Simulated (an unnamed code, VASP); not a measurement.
Two plane-wave programs on C

The input INCAR:

```
SYSTEM = C
PREC = Accurate
ENCUT = 600
EDIFF = 1E-6
ISMEAR = 0
SIGMA = 0.05
LREAL = .FALSE.
LASPH = .TRUE.
NELM = 120
ALGO = Normal
ISIF = 2
LWAVE = .FALSE.
LCHARG = .FALSE.
GGA = PE
NBANDS = 26
GGA_COMPAT = .FALSE.
```

The input KPOINTS:

```
regular mesh
0
G
  12 12 4
  0 0 0
```

File POSCAR:

```
C
1.0
    2.5180642186      0.0000000000      0.0000000000
   -1.2590321093      2.1807075817      0.0000000000
    0.0000000000      0.0000000000      8.3046919353
C
8
Direct
   -0.0513865077     -0.0106387487      0.0929732494
    0.0513865077      0.0106387487      0.5929732494
    0.0513865077      0.0106387487      0.4070267506
   -0.0513865077     -0.0106387487      0.9070267506
    0.2912544738      0.6579549166      0.1555299995
    0.7087455262      0.3420450834      0.6555299995
    0.3754121929      0.6753784168      0.3444700005
    0.6245878071      0.3246215832      0.8444700005
```

Input for the unnamed code:

```yaml
crystal:
  lattice:
    - [2.5180642186, 0.0, 0.0]
    - [-1.2590321093, 2.1807075817, 0.0]
    - [0.0, 0.0, 8.3046919353]
  atoms:
    - { symbol: C, position: [-0.0513865077, -0.0106387487, 0.0929732494] }
    - { symbol: C, position: [0.0513865077, 0.0106387487, 0.5929732494] }
    - { symbol: C, position: [0.0513865077, 0.0106387487, 0.4070267506] }
    - { symbol: C, position: [-0.0513865077, -0.0106387487, 0.9070267506] }
    - { symbol: C, position: [0.2912544738, 0.6579549166, 0.1555299995] }
    - { symbol: C, position: [0.7087455262, 0.3420450834, 0.6555299995] }
    - { symbol: C, position: [0.3754121929, 0.6753784168, 0.3444700005] }
    - { symbol: C, position: [0.6245878071, 0.3246215832, 0.8444700005] }
basis:
  ecutwfc: 520.0
kpoints:
  mp_grid: { grid: [12, 12, 4] }
hamiltonian:
  xc: pbe
  pseudopotentials: { kind: paw, paw: { folder: soft_1 } }
scf:
  occupations: { method: gaussian, width: 0.05 }
output:
  forces: true
  stress: true
  eigenvalues: true
```

Change from the starting cell: mode 4 frozen in at -0.116 Å and mode 5 at -0.023 Å (largest displacements).

Alike in both runs: task single point; functional PBE; k mesh 12 × 12 × 4; occupations gaussian, width 0.05 eV; no spin polarisation.

|  | VASP | unnamed code |
| --- | --- | --- |
| version | VASP 6.6.1 | unnamed code |
| potentials or method | VASP PAW PBE potentials, release 64 (C) | scalar-relativistic, plane waves, PAW |
| plane-wave cutoff (eV) | 600 | 520 |
| valence electrons in the cell | 32 | 32 |

The unnamed code gave:

```
gap on the k mesh at the Fermi level (eV)                     : 4.52
least direct gap on the mesh (eV)                             : 5.33
pressure (GPa)                                                : 0.1
traceless stress, the component that is largest in VASP (GPa) : -1.12
rms of the force components (eV/Å)                            : 0.420
```

Task: Estimate VASP's values.

Result: gap on the k mesh at the Fermi level (eV): 4.51; least direct gap on the mesh (eV): 5.32; pressure (GPa): 0.1; traceless stress, the component that is largest in VASP (GPa): -1.10; rms of the force components (eV/Å): 0.421.

Atom by atom the forces differ by 0.005 eV/Å (rms over components). With one functional, cell and mesh, what is left measures potentials, basis and numerics.

Time and hardware:

|  | unnamed code | VASP |
| --- | --- | --- |
| wall time | 29 s | not given |
| run on | 2 threads | 1 core |
| processor | Arm Neoverse N1 | virtual AMD Turin |
| launch command | `dft run input.yaml --threads 2 --pin off --max-ram 4096MiB --backend cpu --events-out ev --progress --plain --runs-dir out` | `mpirun -np 1 vasp_std > vasp.out` |

Each time is that of a single run on a shared host, so it is rough. A time includes anything else that the run computed. The unnamed code was a development build.
